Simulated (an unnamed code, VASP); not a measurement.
## Y: VASP beside the unnamed code

Contents of INCAR:

```
SYSTEM = Y
PREC = Accurate
ENCUT = 520
EDIFF = 1E-7
ISMEAR = -1
SIGMA = 0.05
LREAL = .False.
LASPH = .True.
NELM = 60
ALGO = Normal
ISIF = 2
LWAVE = .False.
LCHARG = .True.
GGA = PE
LELF = .True.
LVHAR = .True.
NBANDS = 18
```

File KPOINTS:

```
Automatic mesh
0
Gamma
  14 14 7
  0 0 0
```

POSCAR

```
Y
1.0
    3.6560119995      0.0000000000      0.0000000000
   -1.8280059998      3.1661992681      0.0000000000
    0.0000000000      0.0000000000      5.6834667269
Y
2
Direct
    0.3333333333      0.6666666667      0.2500000000
    0.6666666667      0.3333333333      0.7500000000
```

Input for the unnamed code:

```yaml
crystal:
  lattice:
    - [3.6560119995, 0.0, 0.0]
    - [-1.8280059998, 3.1661992681, 0.0]
    - [0.0, 0.0, 5.6834667269]
  atoms:
    - { symbol: "Y", position: [0.3333333333, 0.6666666667, 0.25] }
    - { symbol: "Y", position: [0.6666666667, 0.3333333333, 0.75] }
kpoints:
  mp_grid: { grid: [14, 14, 7] }
  band_path:
    path:
      - [0.0, 0.0, 0.0]
      - [0.5, 0.0, 0.0]
      - [0.3333333333, 0.3333333333, 0.0]
      - [0.0, 0.0, 0.0]
      - [0.0, 0.0, 0.5]
      - [0.5, 0.0, 0.5]
      - [0.3333333333, 0.3333333333, 0.5]
      - [0.0, 0.0, 0.5]
      - [0.5, 0.0, 0.5]
    npoints: 8
scf:
  occupations: { method: fermi_dirac, width: 0.05 }
hamiltonian:
  xc: pbe
  pseudopotentials: { kind: paw }
output:
  forces: true
  stress: true
  eigenvalues: true
  populations: true
  dos: { projected: true, de: 0.2, e_range: [-14, 8] }
```

Change from the starting cell: volume scaled by 1, PAW files.

Alike in both runs: task single point; functional PBE; k mesh 14 × 14 × 7; occupations fermi-dirac, width 0.05 eV; no spin polarisation.

|  | VASP | unnamed code |
| --- | --- | --- |
| version | VASP 6.6.1 | unnamed code |
| potentials or method | VASP PAW PBE potentials, release 64 (Y_sv) | PAW with the unnamed code's default frozen-core files, scalar-relativistic |
| plane-wave cutoff (eV) | 520 | 420 |
| valence electrons in the cell | 22 | 22 |

VASP gave:

| Quantity | Value |
| --- | --- |
| pressure (GPa) | -0.1 |

**Question.** What did the unnamed code give for the same quantities?

**Answer.** Pressure (GPa): 0.0.

Run times:

- unnamed code: 6.1 s of wall time on 1 thread of an Arm Neoverse V2, started by `dft run input.yaml --threads 1 --pin off --max-ram 2048MiB --backend cpu --events-out ev --progress --plain --runs-dir out`.

Each run was timed once on a host shared with other jobs, which can slow it. A run may also have computed things that aren't shown. The unnamed code was a development build. These times show the scale of the cost.
